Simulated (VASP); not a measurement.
Runs of VASP 6.6.1 on GaP. The structure is that of space group F-43m (No. 216), or close to it. The cells are those of the table. 

```tsv
level	cell	k mesh	smearing	gap on the mesh (eV)	pressure (GPa)
r2SCAN	a = 3.854, b = 3.854, c = 3.902 Å, angles 59.6, 59.6, 59.2°, 2 atoms	8 × 8 × 8	gaussian 0.01 eV	1.67	(c)
PBE	a = 3.854, b = 3.854, c = 3.902 Å, angles 59.6, 59.6, 59.2°, 2 atoms	8 × 8 × 8	fermi-dirac 0.02 eV	(d)	(b)
PBE	a = 3.859, b = 3.859, c = 3.912 Å, angles 59.5, 59.5, 60.9°, 2 atoms	4 × 4 × 4	gaussian 0.01 eV	1.45	1.4
PBE	a = 3.816 Å, angles 60.7°, 2 atoms	4 × 4 × 4	gaussian 0.01 eV	(a)	4.2
PBE	a = 3.854, b = 3.797, c = 3.797 Å, angles 61.0, 59.5, 59.5°, 2 atoms	4 × 4 × 4	gaussian 0.01 eV	1.31	5.7
PBE	a = 3.854, b = 3.854, c = 3.902 Å, angles 59.6, 59.6, 59.2°, 2 atoms	4 × 4 × 4	gaussian 0.01 eV	1.40	2.9
```

Alike in all rows: task single point; potentials or basis VASP PAW PBE potentials, release 64 (Ga_d, P); no spin polarisation; cutoff (eV) 520.

Problem. Fill in the values left out.

Solution. (a) 1.47; (b) 2.4; (c) 0.0; (d) 1.42.

Caveats: some runs use coarse meshes; the PAW data sets were made with another functional, which shifts forces and pressure a little (some runs).

A k mesh can miss the band edges, and the runs leave out spin-orbit coupling on Ga.

Wall-clock times with 2 atoms in the input: PBE single point (5 runs), 4.4 to 27 s each; r2SCAN single point, 2.1 min. They ran on one MPI rank of Intel Xeon 6975P-C (Granite Rapids). Launch command: `mpirun -np 1 vasp_std > vasp.out`. This isn't a like-for-like benchmark. The hosts were shared with other jobs, which can slow a run.
